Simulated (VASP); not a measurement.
Hf, 1 atom in the cell. Symmetry: Fm-3m, No. 225, cubic system. The conventional cell has a = 4.418 Å, b = 4.418 Å, c = 4.418 Å, α = 90.00°, β = 90.00°, γ = 90.00°. Within 4.1 Å of Hf (site symmetry m-3m) lie 12 Hf at 3.12 Å. This isn't the form of Hf at room conditions, which is hcp.

| Property | Result |
| --- | --- |
| Program | VASP 6.6.1 |
| Task | single point |
| Functional | PBEsol |
| Potentials or basis | VASP PAW PBE potentials, release 64 (Hf_pv) |
| Cutoff | 500 eV |
| k mesh | 16 × 16 × 16 |
| Occupations | gaussian, width 0.1 eV |
| Spin | no spin polarisation |
| Dipole correction | no |
| Further INCAR settings | ALGO = Normal; EDIFF = 1e-06; NBANDS = 11 |

Potentials or basis: VASP PAW PBE potentials, release 64 (Hf_pv).

Run with:

```console
$ cat potpaw_PBE.64/Hf_pv/POTCAR > POTCAR
$ mpirun -np 1 vasp_std > vasp.out
```

Hardware: 1 thread of Intel Xeon 8481C, with other jobs on the host.

**Question.** Estimate the wall time of this run.

**Answer.** It took 20 s on 1 thread of Intel Xeon 8481C, on a shared host, peak memory 0.16 GiB. Counts: scf iterations 11, k points 145.
